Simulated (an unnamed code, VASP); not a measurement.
## Two plane-wave programs on Ge2Sb2Te5

```xyz
9
Lattice="-4.2017 0.0000 0.0000 -2.1009 -3.6388 0.0000 -5.2520 -3.0322 17.1061" Properties=species:S:1:pos:R:3 pbc="T T T"
Ge   -6.3026   -3.6388    2.9133
Ge    0.0000    0.0000    8.4520
Sb   -2.1009   -1.2129   16.2319
Sb   -4.2017   -2.4259   12.2395
Te    0.0000    0.0000   14.2357
Te   -2.1009   -1.2129   10.4904
Te   -4.2017   -2.4259    0.8748
Te   -2.1009   -1.2129    4.3258
Te   -4.2017   -2.4259    7.0395
```

Alike in both runs: task single point; functional PBEsol; k mesh 11 × 11 × 3; occupations gaussian, width 0.15 eV; no spin polarisation.

```csv
,VASP,unnamed code
version,VASP 6.6.1,unnamed code
potentials or method,"VASP PAW PBE potentials, release 64 (Ge_d, Sb, Te)","scalar-relativistic, plane waves, PAW"
plane-wave cutoff (eV),520,420
valence electrons in the cell,68,138
```

VASP gave:

```
gap on the k mesh at the Fermi level (eV)                     : none
pressure (GPa)                                                : 7.4
traceless stress, the component that is largest in VASP (GPa) : -10.10
rms of the force components (eV/Å)                            : 4.334
```

Q: Estimate the unnamed code's values.

A: gap on the k mesh at the Fermi level (eV): none; pressure (GPa): 7.1; traceless stress, the component that is largest in VASP (GPa): -9.90; rms of the force components (eV/Å): 4.208.

VASP's potentials were made for PBE, not for PBEsol. Atom by atom the forces differ by 0.126 eV/Å (rms over components). A gap of «none» marks a metal or a gap that the smearing closes. The functional is the same, so the differences come from potentials, cutoffs and numerics. VASP's potentials hold 68 valence electrons a cell and the unnamed code's 138, so a difference there can come from the potentials and not from the codes.

Spin-orbit coupling is off throughout.

Cost of the runs:

|  | VASP | unnamed code |
| --- | --- | --- |
| wall time | not given | 90 s |
| run on | 1 core | 2 threads |
| processor | Intel Xeon Platinum 8488C (Sapphire Rapids) | Intel Xeon Platinum 8375C (Ice Lake) |
| launch command | `mpirun -np 1 vasp_std > vasp.out` | `dft run input.yaml --threads 2 --pin off --max-ram 5120MiB --backend cpu --events-out ev --progress --plain --runs-dir out` |

Each run was timed once on a shared host, so it is rough. A time includes anything else that the run computed. The unnamed code was a development build.
